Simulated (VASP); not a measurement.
# SnPt2Se3 (P6/mmm) in VASP: relaxation of cell and atoms with PBE

Aim: the relaxation of cell and atoms of SnPt2Se3 with PBE.

Everything below comes from runs of VASP 6.6.1. Logs are shortened: lines on timing, memory, paths and dates and some standing lists are left out, and cuts for length are marked.

### 1 The cell of the first run

It takes space group P6/mmm (No. 191, hexagonal). The conventional cell has a = 5.446 Å, b = 5.446 Å, c = 6.977 Å, α = 90.00°, β = 90.00°, γ = 120.00°. Sn (site symmetry 6/mmm) has 2 Pt at 1.98 Å within 2.6 Å. Pt (site symmetry 6mm) has 1 Se at 1.51 Å and 1 Sn at 1.98 Å within 2.0 Å. Within 2.0 Å of Se (site symmetry 6/mmm) lie 2 Pt at 1.51 Å. Within 4.1 Å of Se (site symmetry -6m2) lie 6 Se at 3.14 Å and 6 Pt at 3.49 Å.

The cell was generated, and may not be a known phase.

### 2 Relaxation of cell and atoms, PBE

INCAR

```
PREC = Accurate
ENCUT = 500
EDIFF = 1E-7
ISMEAR = 0
SIGMA = 0.1
LREAL = False
LASPH = True
NELM = 300
ALGO = All
ISIF = 3
LWAVE = False
LCHARG = False
GGA = PE
IBRION = 2
NSW = 90
EDIFFG = -0.04
GGA_COMPAT = False
NELMIN = 4
ISEARCH = 1
KPAR = 4
```

KPOINTS

```
Automatic mesh
0
Gamma
  6 6 4
```

POSCAR

```
SnPt2Se3
1.0
    5.4463365200      0.0000000000      0.0000000000
   -2.7231682600      4.7166657800      0.0000000000
    0.0000000000      0.0000000000      6.9771183800
Sn Pt Se
1 2 3
Direct
    0.0000000000      0.0000000000      0.0000000000
    0.0000000000      0.0000000000      0.7161762300
    0.0000000000      0.0000000000      0.2838237700
    0.0000000000      0.0000000000      0.5000000000
    0.3333333300      0.6666666700      0.5000000000
    0.6666666700      0.3333333300      0.5000000000
```

Potentials or basis: VASP PAW PBE potentials, release 64 (Sn_d, Pt, Se).

Command:

```
> cat potpaw_PBE.64/Sn_d/POTCAR potpaw_PBE.64/Pt/POTCAR potpaw_PBE.64/Se/POTCAR > POTCAR
> mpirun -np 4 vasp_std > vasp.out
```

OUTCAR:

```text
PREC = Accurate
   ENCUT = 500
   EDIFF = 1E-7
   ISMEAR = 0
   LREAL = False
   LASPH = True
   NELM = 300
   ISIF = 3
   GGA = PE
   IBRION = 2
   NSW = 90
   EDIFFG = -0.04
   NELMIN = 4

 ion  position               nearest neighbor table
   1  0.000  0.000  0.000-   2 1.98   3 1.98
   2  0.000  0.000  0.716-   4 1.51   1 1.98   3 3.02
   3  0.000  0.000  0.284-   4 1.51   1 1.98   2 3.02
   4  0.000  0.000  0.500-   2 1.51   3 1.51
   5  0.333  0.667  0.500-
   6  0.667  0.333  0.500-

 -----------------------------------------------------------------------------
|                                                                             |
|           W    W    AA    RRRRR   N    N  II  N    N   GGGG   !!!           |
|           W    W   A  A   R    R  NN   N  II  NN   N  G    G  !!!           |
|           W    W  A    A  R    R  N N  N  II  N N  N  G       !!!           |
|           W WW W  AAAAAA  RRRRR   N  N N  II  N  N N  G  GGG   !            |
|           WW  WW  A    A  R   R   N   NN  II  N   NN  G    G                |
|           W    W  A    A  R    R  N    N  II  N    N   GGGG   !!!           |
|                                                                             |
|     The distance between some ions is very small. Please check the          |
|     nearest-neighbor list in the OUTCAR file.                               |
|     I HOPE YOU KNOW WHAT YOU ARE DOING!                                     |
|                                                                             |
 -----------------------------------------------------------------------------

  LATTYP: Found a hexagonal cell.
 ALAT       =     5.4463365200
 C/A-ratio  =     1.2810663378

  Lattice vectors:

 A1 = (   5.4463365200,   0.0000000000,   0.0000000000)
 A2 = (  -2.7231682600,   4.7166657800,   0.0000000000)
 A3 = (   0.0000000000,   0.0000000000,   6.9771183800)

Analysis of symmetry for initial positions (statically):
=====================================================================
 Subroutine PRICEL returns:
 Original cell was already a primitive cell.

 Routine SETGRP: Setting up the symmetry group for a
 hexagonal supercell.

 Subroutine GETGRP returns: Found 24 space group operations
 (whereof 24 operations were pure point group operations)
 out of a pool of 24 trial point group operations.

The static configuration has the point symmetry D_6h.

Analysis of symmetry for dynamics (positions and initial velocities):
=====================================================================
 Subroutine PRICEL returns:
 Original cell was already a primitive cell.

 Routine SETGRP: Setting up the symmetry group for a
 hexagonal supercell.

 Subroutine GETGRP returns: Found 24 space group operations
 (whereof 24 operations were pure point group operations)
 out of a pool of 24 trial point group operations.

The dynamic configuration has the point symmetry D_6h.

 Subroutine INISYM returns: Found 24 space group operations
 (whereof 24 operations are pure point group operations),
 and found     1 'primitive' translations

----------------------------------------------------------------------------------------

                                     Primitive cell

  volume of cell :     179.2320

  direct lattice vectors                    reciprocal lattice vectors
     5.446336520  0.000000000  0.000000000     0.183609661  0.106007087  0.000000000
    -2.723168260  4.716665780  0.000000000     0.000000000  0.212014174  0.000000000
     0.000000000  0.000000000  6.977118380     0.000000000  0.000000000  0.143325646

  length of vectors
     5.446336520  5.446336517  6.977118380     0.212014174  0.212014174  0.143325646

  position of ions in fractional coordinates (direct lattice)
     0.000000000  0.000000000  0.000000000
     0.000000000  0.000000000  0.716176230
     0.000000000  0.000000000  0.283823770
     0.000000000  0.000000000  0.500000000
     0.333333330  0.666666670  0.500000000
     0.666666670  0.333333330  0.500000000

  ion indices of the primitive-cell ions
   primitive index   ion index
                 1           1
                 2           2
                 3           3
                 4           4
                 5           5
                 6           6

----------------------------------------------------------------------------------------

 KPOINTS: Automatic mesh

Automatic generation of k-mesh.
 Grid dimensions read from file:
 generate k-points for:    6    6    4

 Generating k-lattice:

  Cartesian coordinates                     Fractional coordinates (reciprocal lattice)
     0.030601610  0.017667848  0.000000000     0.166666667  0.000000000  0.000000000
     0.000000000  0.035335696  0.000000000     0.000000000  0.166666667  0.000000000
     0.000000000  0.000000000  0.035831412     0.000000000  0.000000000  0.250000000

  Length of vectors
     0.035335696  0.035335696  0.035831412

  Shift w.r.t. Gamma in fractional coordinates (k-lattice)
     0.000000000  0.000000000  0.000000000

 Subroutine IBZKPT returns following result:
 ===========================================

 Found     21 irreducible k-points:

 Following reciprocal coordinates:
            Coordinates               Weight
  0.000000  0.000000  0.000000      1.000000
  0.166667 -0.000000  0.000000      6.000000
  0.333333 -0.000000  0.000000      6.000000
  0.500000 -0.000000  0.000000      3.000000
  0.166667  0.166667  0.000000      6.000000
  0.333333  0.166667  0.000000     12.000000
[... 13 lines left out ...]
  0.333333  0.166667  0.500000     12.000000
  0.333333  0.333333  0.500000      2.000000
   k-points           NKPTS =     21   k-points in BZ     NKDIM =     21   number of bands    NBANDS=     31
   number of dos      NEDOS =    301   number of ions     NIONS =      6
   total plane-waves  NPLWV =  86400
   dimension x,y,z NGX =    40 NGY =   40 NGZ =   54
   dimension x,y,z NGXF=    80 NGYF=   80 NGZF=  108
   ions per type =               1   2   3
   NGX,Y,Z   is equivalent  to a cutoff of  12.21, 12.21, 12.87 a.u.
   NGXF,Y,Z  is equivalent  to a cutoff of  24.42, 24.42, 25.73 a.u.
 SYSTEM =  unknown system
   PREC   = accura    normal or accurate (medium, high low for compatibility)
   ISTART =      0    job   : 0-new  1-cont  2-samecut
   ICHARG =      2    charge: 1-file 2-atom 10-const
   ISPIN  =      1    spin polarized calculation?
   LNONCOLLINEAR =      F non collinear calculations
   LSORBIT =      F    spin-orbit coupling
   LASPH  =      T    aspherical Exc in radial PAW
   ENCUT  =  500.0 eV  36.75 Ry    6.06 a.u.   9.93  9.93 12.72*2*pi/ulx,y,z
   NELM   =    300;   NELMIN=  4; NELMDL= -5     # of ELM steps
   EDIFF  = 0.1E-06   stopping-criterion for ELM
   LREAL  =      F    real-space projection
   EDIFFG = -.4E-01   stopping-criterion for IOM
   NSW    =     90    number of steps for IOM
   IBRION =      2    ionic relax: 0-MD 1-quasi-New 2-CG
   NFREE  =      1    steps in history (QN), initial steepest desc. (CG)
   ISIF   =      3    stress and relaxation
   ISYM   =      2    0-nonsym 1-usesym 2-fastsym
   POTIM  = 0.5000    time-step for ionic-motion
   TEBEG  =    0.0;   TEEND  =   0.0 temperature during run
   PSTRESS=    0.0 pullay stress
   NELECT =      52.0000    total number of electrons
   NUPDOWN=      -1.0000    fix difference up-down
   EMIN   =  10.00;   EMAX   =-10.00  energy-range for DOS
   EFERMI =   0.00;   METHOD = LEGACY
   ISMEAR =     0;   SIGMA  =   0.10  broadening in eV -4-tet -1-fermi 0-gaus
   EFERMI_NEDOS =   21; number of points for ismear=-14 and -15
   IALGO  =     58    algorithm
   IMIX   =      4    mixing-type and parameters
     AMIX     =   0.40;   BMIX     =  1.00
     AMIX_MAG =   1.60;   BMIX_MAG =  1.00
  volume/ion in A,a.u.               =      29.87       201.59
  Fermi-wavevector in a.u.,A,eV,Ry     =   1.083771  2.048030 15.980843  1.174559
  Thomas-Fermi vector in A             =   2.219845
   LORBIT       =      0    0 simple, 1 ext, 2 COOP (PROOUT), +10 PAW based schemes
   GGA     = PE    functional components
   LHFCALC =     F    Hartree Fock is set to
   AEXX    =    0.0000 exact exchange contribution
   IVDW    =     0    specifies the selected vdW correction
   LEPSILON=     F    determine dielectric tensor
   LRPA    =     F    only Hartree local field effects (RPA)
 conjugate gradient relaxation of ions
 non-spin polarized calculation
 Gauss-broadening in eV      SIGMA  =   0.10
  energy-cutoff  :      500.00
  volume of cell :      179.23
 maximum number of plane-waves:      4576
 NGX is ok and might be reduce to    40

--------------------------------------- Ionic step        1  -------------------------------------------

 number of electron      52.0000005 magnetization

 Free energy of the ion-electron system (eV)
  ---------------------------------------------------
  ext. energy  EPLUGINS =         0.00000000
  ---------------------------------------------------
  free energy    TOTEN  =        27.85038321 eV

  energy without entropy =       27.87465747  energy(sigma->0) =       27.86252034

------------------------ aborting loop because EDIFF is reached ----------------------------------------

  FORCE on cell =-STRESS in cart. coord.  units (eV):
  Direction    XX          YY          ZZ          XY          YZ          ZX
  --------------------------------------------------------------------------------------
  -------------------------------------------------------------------------------------
  Total       -0.0165075     -0.0165075    354.0403523      0.0000000     -0.0000000      0.0000000
  in kB       -0.1475622     -0.1475622   3164.8102709      0.0000000     -0.0000000      0.0000000
  external PRESSURE =    1054.8383821 kB  Pullay stress =       0.0000000 kB
[... 27 lines left out ...]
--------------------------------------- Ionic step        2  -------------------------------------------

 number of electron      52.0001188 magnetization

------------------------ aborting loop EDIFF was not reached (unconverged)  ----------------------------

  FORCE on cell =-STRESS in cart. coord.  units (eV):
  Direction    XX          YY          ZZ          XY          YZ          ZX
  --------------------------------------------------------------------------------------
  -------------------------------------------------------------------------------------
  Total      -39.5116592    -39.5116591   -503.0774154      0.0000000      0.0000000      0.0000000
  in kB      -91.8446395    -91.8446394  -1169.4007501      0.0000000      0.0000000      0.0000000
  external PRESSURE =    -451.0300097 kB  Pullay stress =       0.0000000 kB
[... 1506 lines left out ...]
     30       8.5816      0.00000
     31      12.6642      0.00000

[... ionic steps 4 to 21 ...]

--------------------------------------- Ionic step       22  -------------------------------------------

 number of electron      52.0000014 magnetization

------------------------ aborting loop because EDIFF is reached ----------------------------------------
[... 75 lines left out ...]
--------------------------------------- Ionic step       24  -------------------------------------------

 number of electron      52.0000015 magnetization

 Free energy of the ion-electron system (eV)
  ---------------------------------------------------
  ext. energy  EPLUGINS =         0.00000000
  ---------------------------------------------------
  free energy    TOTEN  =       -21.17898244 eV

  energy without entropy =      -21.14679895  energy(sigma->0) =      -21.16289069

 E-fermi :   1.7684     XC(G=0):  -7.9981

 val. band max:        1.7512463531   @ k =   0.1667  -0.0000   0.0000
 cond. band min:       1.7945220001   @ k =   0.5000  -0.0000   0.5000
 fundamental gap:      0.0432756470
 Fermi energy:         1.7683802456
[... 745 lines left out ...]
  FREE ENERGIE OF THE ION-ELECTRON SYSTEM (eV)
  ---------------------------------------------------
  free  energy   TOTEN  =       -21.1789824403 eV

  energy  without entropy=      -21.1467988468  energy(sigma->0) =      -21.16289064

 reached required accuracy - stopping structural energy minimisation
```

Run time: 67 min. Hardware: 4 MPI ranks of Intel Xeon Platinum 8259CL at 2.50GHz (Skylake/Cascade Lake), shared host; peak memory 0.45 GiB.

Results:

```
Free energy                           : -21.1790 eV
Relaxed volume                        : 34.71 Å³/atom
Relaxed cell                          : a = 4.992 Å, b = 4.992 Å, c = 9.650 Å, α = 90.00°, β = 90.00°, γ = 120.00°
Space group after relaxing (to 0.1 Å) : P6/mmm (No. 191)
Pressure after relaxing               : 0.0 GPa
Largest force after relaxing          : 0.014 eV/Å
Band gap on the k mesh                : zero (bands 26 and 27 overlap by 0.17 eV)
```

Forces on the atoms (eV/Å):
```
Sn   0.000  0.000  0.000
Pt   0.000  0.000 -0.014
Pt   0.000  0.000  0.014
Se   0.000  0.000  0.000
Se   0.000  0.000  0.000
Se   0.000  0.000  0.000
```

Final structure:
```
Sn Pt Se
1.0
     4.99222    0.00000    0.00000
    -2.49611    4.32339    0.00000
     0.00000    0.00000    9.65024
Sn Pt Se
1 2 3
Direct
  0.00000 0.00000 0.00000
  0.00000 0.00000 0.25354
  0.00000 0.00000 0.74646
  0.00000 0.00000 0.50000
  0.33333 0.66667 0.50000
  0.66667 0.33333 0.50000
```

Levels at points of the mesh, in eV from the Fermi level:
| k point | band 23 | band 24 | band 25 | band 26 | band 27 | band 28 | band 29 | band 30 |
| --- | --- | --- | --- | --- | --- | --- | --- | --- |
| (0.00, 0.00, 0.00) | -0.78 | -0.67 | -0.67 | 0.04 | 0.32 | 1.50 | 2.40 | 2.40 |
| (0.50, 0.00, 0.00) | -0.64 | -0.57 | -0.48 | 0.03 | 0.44 | 0.59 | 0.84 | 1.50 |
| (0.00, 0.00, 0.50) | -0.79 | -0.67 | -0.67 | 0.04 | 0.24 | 2.11 | 2.11 | 4.50 |
| (0.50, 0.00, 0.50) | -0.64 | -0.62 | -0.30 | 0.03 | 0.76 | 0.83 | 0.84 | 1.27 |

Caveat: the volume moved by over 15 % at a fixed basis, so the end points are rough; spin-orbit coupling is left out, which moves the levels of the heavy elements.

The gap in the log of VASP goes by the Fermi energy; the results here count the filled bands.